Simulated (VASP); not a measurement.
# Ti (Fm-3m) in VASP: a series of runs

The runs below take Ti through single point, relaxation of cell and atoms, with r2SCAN, PBE+U, PBE.

Everything below comes from runs of VASP 6.6.1. Logs are shortened: lines on timing, memory, paths and dates and some standing lists are left out, and cuts for length are marked.

**1. The cell of the first run**

Symmetry: Fm-3m, No. 225, cubic system. The conventional cell has a = 4.113 Å, b = 4.113 Å, c = 4.113 Å, α = 90.00°, β = 90.00°, γ = 90.00°. Within 3.8 Å of Ti (site symmetry m-3m) lie 12 Ti at 2.91 Å.

**2. Single point, r2SCAN**

Input file POSCAR:

```
Ti
1.0
    0.0000000000      2.0564785073      2.0564785073
    2.0564785073      0.0000000000      2.0564785073
    2.0564785073      2.0564785073      0.0000000000
Ti
1
Direct
    0.0000000000      0.0000000000      0.0000000000
```

Input file INCAR.step1:

```
SYSTEM = Ti
PREC = Accurate
ENCUT = 550
ISMEAR = -1
SIGMA = 0.05
LREAL = .FALSE.
LASPH = .TRUE.
NELM = 120
NBANDS = 12
GGA = PE
ALGO = Normal
EDIFF = 1E-5
LWAVE = .TRUE.
LCHARG = .FALSE.
GGA_COMPAT = .FALSE.
```

Input file INCAR.step2:

```
SYSTEM = Ti
PREC = Accurate
ENCUT = 550
EDIFF = 1E-6
ISMEAR = -1
SIGMA = 0.05
LREAL = .FALSE.
LASPH = .TRUE.
NELM = 120
ALGO = Normal
ISIF = 2
LWAVE = .FALSE.
LCHARG = .FALSE.
METAGGA = R2SCAN
LMIXTAU = .TRUE.
NBANDS = 12
ISTART = 1
GGA_COMPAT = .FALSE.
```

Input file KPOINTS:

```
Automatic mesh
0
G
  14 14 14
  0 0 0
```

Potentials or basis: VASP PAW PBE potentials, release 64 (Ti_sv).

On the command line:

```
> cat potpaw_PBE.64/Ti_sv/POTCAR > POTCAR
> cp INCAR.step1 INCAR
> mpirun -np 1 vasp_std > vasp.out
> cp INCAR.step2 INCAR
> mpirun -np 1 vasp_std > vasp.out
```

OUTCAR:

```text
SYSTEM = Ti
   PREC = Accurate
   ENCUT = 550
   EDIFF = 1E-6
   ISMEAR = -1
   LREAL = .FALSE.
   LASPH = .TRUE.
   NELM = 120
   ISIF = 2
   METAGGA = R2SCAN
   ISTART = 1

 ion  position               nearest neighbor table
   1  0.000  0.000  0.000-

  LATTYP: Found a face centered cubic cell.
 ALAT       =     4.1129570146

  Lattice vectors:

 A1 = (   0.0000000000,   2.0564785073,   2.0564785073)
 A2 = (   2.0564785073,   0.0000000000,   2.0564785073)
 A3 = (   2.0564785073,   2.0564785073,   0.0000000000)

Analysis of symmetry for initial positions (statically):
=====================================================================
 Subroutine PRICEL returns:
 Original cell was already a primitive cell.

 Routine SETGRP: Setting up the symmetry group for a
 face centered cubic supercell.

 Subroutine GETGRP returns: Found 48 space group operations
[... 9 lines left out ...]

 Routine SETGRP: Setting up the symmetry group for a
 face centered cubic supercell.

 Subroutine GETGRP returns: Found 48 space group operations
[... 11 lines left out ...]
                                     Primitive cell

  volume of cell :      17.3941

  direct lattice vectors                    reciprocal lattice vectors
     0.000000000  2.056478507  2.056478507    -0.243134075  0.243134075  0.243134075
     2.056478507  0.000000000  2.056478507     0.243134075 -0.243134075  0.243134075
     2.056478507  2.056478507  0.000000000     0.243134075  0.243134075 -0.243134075

  length of vectors
     2.908299796  2.908299796  2.908299796     0.421120571  0.421120571  0.421120571

  position of ions in fractional coordinates (direct lattice)
     0.000000000  0.000000000  0.000000000

  ion indices of the primitive-cell ions
   primitive index   ion index
                 1           1

----------------------------------------------------------------------------------------

 KPOINTS: Automatic mesh

Automatic generation of k-mesh.
 Grid dimensions read from file:
 generate k-points for:   14   14   14

 Generating k-lattice:

  Cartesian coordinates                     Fractional coordinates (reciprocal lattice)
    -0.017366720  0.017366720  0.017366720     0.071428571  0.000000000  0.000000000
     0.017366720 -0.017366720  0.017366720     0.000000000  0.071428571  0.000000000
     0.017366720  0.017366720 -0.017366720     0.000000000  0.000000000  0.071428571

  Length of vectors
     0.030080041  0.030080041  0.030080041

  Shift w.r.t. Gamma in fractional coordinates (k-lattice)
     0.000000000  0.000000000  0.000000000

 Subroutine IBZKPT returns following result:
 ===========================================

 Found    104 irreducible k-points:

 Following reciprocal coordinates:
            Coordinates               Weight
  0.000000  0.000000  0.000000      1.000000
  0.071429  0.000000  0.000000      8.000000
  0.142857  0.000000  0.000000      8.000000
  0.214286  0.000000  0.000000      8.000000
  0.285714  0.000000  0.000000      8.000000
  0.357143  0.000000  0.000000      8.000000
[... 16 lines left out ...]
  0.214286  0.142857  0.000000     24.000000
  0.285714  0.142857  0.000000     24.000000
 [... further k-points ...]
   k-points           NKPTS =    104   k-points in BZ     NKDIM =    104   number of bands    NBANDS=     12
   number of dos      NEDOS =    301   number of ions     NIONS =      1
   total plane-waves  NPLWV =  13824
   dimension x,y,z NGX =    24 NGY =   24 NGZ =   24
   dimension x,y,z NGXF=    48 NGYF=   48 NGZF=   48
   ions per type =               1
   NGX,Y,Z   is equivalent  to a cutoff of  13.72, 13.72, 13.72 a.u.
   NGXF,Y,Z  is equivalent  to a cutoff of  27.44, 27.44, 27.44 a.u.
 SYSTEM =  Ti
   PREC   = accura    normal or accurate (medium, high low for compatibility)
   ISTART =      1    job   : 0-new  1-cont  2-samecut
   ICHARG =      0    charge: 1-file 2-atom 10-const
   ISPIN  =      1    spin polarized calculation?
   LNONCOLLINEAR =      F non collinear calculations
   LSORBIT =      F    spin-orbit coupling
   LASPH  =      T    aspherical Exc in radial PAW
   ENCUT  =  550.0 eV  40.42 Ry    6.36 a.u.   5.56  5.56  5.56*2*pi/ulx,y,z
   NELM   =    120;   NELMIN=  2; NELMDL=  0     # of ELM steps
   EDIFF  = 0.1E-05   stopping-criterion for ELM
   LREAL  =      F    real-space projection
   EDIFFG = 0.1E-04   stopping-criterion for IOM
   NSW    =      0    number of steps for IOM
   IBRION =     -1    ionic relax: 0-MD 1-quasi-New 2-CG
   NFREE  =      0    steps in history (QN), initial steepest desc. (CG)
   ISIF   =      2    stress and relaxation
   ISYM   =      2    0-nonsym 1-usesym 2-fastsym
   POTIM  = 0.5000    time-step for ionic-motion
   TEBEG  =    0.0;   TEEND  =   0.0 temperature during run
   PSTRESS=    0.0 pullay stress
   NELECT =      12.0000    total number of electrons
   NUPDOWN=      -1.0000    fix difference up-down
   EMIN   =  10.00;   EMAX   =-10.00  energy-range for DOS
   EFERMI =   0.00;   METHOD = LEGACY
   ISMEAR =    -1;   SIGMA  =   0.05  broadening in eV -4-tet -1-fermi 0-gaus
   EFERMI_NEDOS =   21; number of points for ismear=-14 and -15
   IALGO  =     38    algorithm
   IMIX   =      4    mixing-type and parameters
     AMIX     =   0.40;   BMIX     =  1.00
     AMIX_MAG =   1.60;   BMIX_MAG =  1.00
  volume/ion in A,a.u.               =      17.39       117.38
  Fermi-wavevector in a.u.,A,eV,Ry     =   1.446553  2.733589 28.470410  2.092516
  Thomas-Fermi vector in A             =   2.564609
   LORBIT       =      0    0 simple, 1 ext, 2 COOP (PROOUT), +10 PAW based schemes
   METAGGA = R2SCAN    functional components
   LHFCALC =     F    Hartree Fock is set to
   AEXX    =    0.0000 exact exchange contribution
   IVDW    =     0    specifies the selected vdW correction
   LEPSILON=     F    determine dielectric tensor
   LRPA    =     F    only Hartree local field effects (RPA)
 non-spin polarized calculation
  energy-cutoff  :      550.00
  volume of cell :       17.39
 maximum number of plane-waves:       532
 NGX is ok and might be reduce to    24
   NGX = 11   NGY = 11   NGZ = 11

 number of electron      12.0000002 magnetization

 Free energy of the ion-electron system (eV)
  ---------------------------------------------------
  ext. energy  EPLUGINS =         0.00000000
  ---------------------------------------------------
  free energy    TOTEN  =       -12.88601997 eV

  energy without entropy =      -12.87290004  energy(sigma->0) =      -12.87946001

 E-fermi :   8.2178     XC(G=0): -12.4052

 val. band max:        8.2045833103   @ k =   0.2857   0.0000   0.0000
 cond. band min:       8.2179783360   @ k =   0.2857   0.1429   0.0714
 fundamental gap:      0.0133950257
 Fermi energy:         8.2177608763

 k-point     1 :       0.0000    0.0000    0.0000
  band No.  band energies     occupation
      1     -50.8368      2.00000
      2     -25.6414      2.00000
      3     -25.6414      2.00000
      4     -25.6414      2.00000
      5       1.7477      2.00000
      6       9.2127      0.00000
      7       9.2127      0.00000
      8       9.2127      0.00000
      9      11.0155      0.00000
     10      11.0155      0.00000
     11      23.9900      0.00000
     12      28.8714      0.00000

 k-point     2 :       0.0714    0.0000    0.0000
  band No.  band energies     occupation
      1     -50.8306      2.00000
      2     -25.6770      2.00000
      3     -25.6458      2.00000
      4     -25.6458      2.00000
      5       1.9188      2.00000
      6       9.1015      0.00000
      7       9.2738      0.00000
      8       9.2738      0.00000
      9      10.9750      0.00000
     10      10.9750      0.00000
     11      24.1208      0.00000
     12      27.5471      0.00000

 k-point     3 :       0.1429    0.0000    0.0000
  band No.  band energies     occupation
      1     -50.8130      2.00000
      2     -25.7760      2.00000
      3     -25.6580      2.00000
      4     -25.6580      2.00000
      5       2.4133      2.00000
      6       8.8145      0.00001
      7       9.4168      0.00000
      8       9.4168      0.00000
      9      10.9029      0.00000
     10      10.9029      0.00000
     11      24.1367      0.00000
     12      25.6431      0.00000

 k-point     4 :       0.2143    0.0000    0.0000
  band No.  band energies     occupation
      1     -50.7875      2.00000
      2     -25.9172      2.00000
      3     -25.6757      2.00000
      4     -25.6757      2.00000
      5       3.1701      2.00000
      6       8.4667      0.01366
      7       9.5142      0.00000
      8       9.5142      0.00000
      9      10.9438      0.00000
     10      10.9438      0.00000
     11      22.6580      0.00000
     12      25.0033      0.00000

 k-point     5 :       0.2857    0.0000    0.0000
  band No.  band energies     occupation
      1     -50.7591      2.00000
      2     -26.0715      2.00000
      3     -25.6953      2.00000
      4     -25.6953      2.00000
      5       4.0665      2.00000
      6       8.2046      1.13102
      7       9.4565      0.00000
      8       9.4565      0.00000
      9      11.2080      0.00000
     10      11.2080      0.00000
     11      20.6415      0.00000
     12      24.5365      0.00000

 k-point     6 :       0.3571    0.0000    0.0000
  band No.  band energies     occupation
      1     -50.7333      2.00000
      2     -26.2084      2.00000
      3     -25.7128      2.00000
      4     -25.7128      2.00000
      5       4.8827      2.00000
      6       8.1883      1.28609
      7       9.3128      0.00000
      8       9.3128      0.00000
      9      11.5909      0.00000
     10      11.5909      0.00000
     11      18.7743      0.00000
     12      23.9196      0.00000

 k-point     7 :       0.4286    0.0000    0.0000
  band No.  band energies     occupation
      1     -50.7154      2.00000
      2     -26.3020      2.00000
      3     -25.7249      2.00000
      4     -25.7249      2.00000
      5       5.3720      2.00000
      6       8.4603      0.01553
      7       9.1901      0.00000
      8       9.1901      0.00000
      9      11.9130      0.00000
     10      11.9130      0.00000
     11      17.3473      0.00000
     12      23.4448      0.00000

 k-point     8 :       0.5000    0.0000    0.0000
  band No.  band energies     occupation
      1     -50.7090      2.00000
      2     -26.3352      2.00000
      3     -25.7292      2.00000
      4     -25.7292      2.00000
      5       5.5112      2.00000
      6       8.6602      0.00029
      7       9.1439      0.00000
      8       9.1440      0.00000
      9      12.0380      0.00000
     10      12.0380      0.00000
     11      16.7819      0.00000
     12      23.2722      0.00000
[... 166 lines left out ...]
 k-point    20 :      -0.1429    0.0714    0.0000
  band No.  band energies     occupation
      1     -50.8004      2.00000
      2     -25.8321      2.00000
      3     -25.6906      2.00000
      4     -25.6574      2.00000
      5       2.7815      2.00000
      6       8.6115      0.00076
      7       9.4778      0.00000
      8       9.5428      0.00000
      9      10.6462      0.00000
     10      11.1086      0.00000
     11      23.9262      0.00000
     12      25.0103      0.00000

 k-point    21 :      -0.0714    0.0714    0.0000
  band No.  band energies     occupation
      1     -50.8206      2.00000
      2     -25.7260      2.00000
      3     -25.6659      2.00000
      4     -25.6472      2.00000
      5       2.1976      2.00000
      6       8.9208      0.00000
      7       9.3668      0.00000
      8       9.3770      0.00000
      9      10.8084      0.00000
     10      11.0316      0.00000
     11      24.2719      0.00000
     12      26.4241      0.00000

 k-point    22 :       0.1429    0.1429    0.0000
  band No.  band energies     occupation
      1     -50.8051      2.00000
      2     -25.7725      2.00000
      3     -25.6872      2.00000
      4     -25.6872      2.00000
      5       2.6280      2.00000
      6       8.5721      0.00167
      7       9.6085      0.00000
      8       9.6085      0.00000
      9      10.4005      0.00000
     10      11.2065      0.00000
     11      24.6632      0.00000
     12      26.2607      0.00000

 k-point    23 :       0.2143    0.1429    0.0000
  band No.  band energies     occupation
      1     -50.7861      2.00000
      2     -25.8638      2.00000
      3     -25.7098      2.00000
      4     -25.7045      2.00000
      5       3.1835      2.00000
      6       8.2688      0.52980
      7       9.6914      0.00000
      8       9.7991      0.00000
      9      10.2844      0.00000
     10      11.3057      0.00000
     11      24.2926      0.00000
     12      25.1784      0.00000

 k-point    24 :       0.2857    0.1429    0.0000
  band No.  band energies     occupation
      1     -50.7613      2.00000
      2     -25.9892      2.00000
      3     -25.7322      2.00000
      4     -25.7255      2.00000
      5       3.9574      2.00000
      6       7.9781      1.98357
      7       9.4022      0.00000
      8       9.8869      0.00000
      9      10.6785      0.00000
     10      11.4961      0.00000
     11      22.3053      0.00000
     12      24.8373      0.00000

 [... further k-points ...]
[... 5 lines left out ...]
  --------------------------------------------------------------------------------------
  -------------------------------------------------------------------------------------
  Total        0.0339432      0.0339432      0.0339432      0.0000000     -0.0000000      0.0000000
  in kB        3.1265140      3.1265140      3.1265140      0.0000000     -0.0000000      0.0000000
  external PRESSURE =       3.1265140 kB  Pullay stress =       0.0000000 kB

 VOLUME and BASIS-vectors are now :
 -----------------------------------------------------------------------------
  energy-cutoff  :      550.00
  volume of cell :       17.39
      direct lattice vectors                 reciprocal lattice vectors
     0.000000000  2.056478507  2.056478507    -0.243134075  0.243134075  0.243134075
     2.056478507  0.000000000  2.056478507     0.243134075 -0.243134075  0.243134075
     2.056478507  2.056478507  0.000000000     0.243134075  0.243134075 -0.243134075

 POSITION                                       TOTAL-FORCE (eV/Angst)
 -----------------------------------------------------------------------------------
      0.00000      0.00000      0.00000         0.000000      0.000000      0.000000
 -----------------------------------------------------------------------------------
    total drift:                                0.000000      0.000000     -0.000000

  FREE ENERGIE OF THE ION-ELECTRON SYSTEM (eV)
  ---------------------------------------------------
  free  energy   TOTEN  =       -12.8860199711 eV

  energy  without entropy=      -12.8729000389  energy(sigma->0) =      -12.87946001
```

It took 49 s on 1 thread of Intel Xeon 6975P-C, shared host; peak memory 0.16 GiB.

Results:

* Free energy: -12.8860 eV
* Pressure: 0.3 GPa
* Band gap on the k mesh: zero (band 6 reaches 9.21 eV, above the bottom of band 7 at 7.86 eV)

Caveat: the PAW data sets were made with another functional, which shifts forces and pressure a little.

(Part 1 of 2 ends here.)
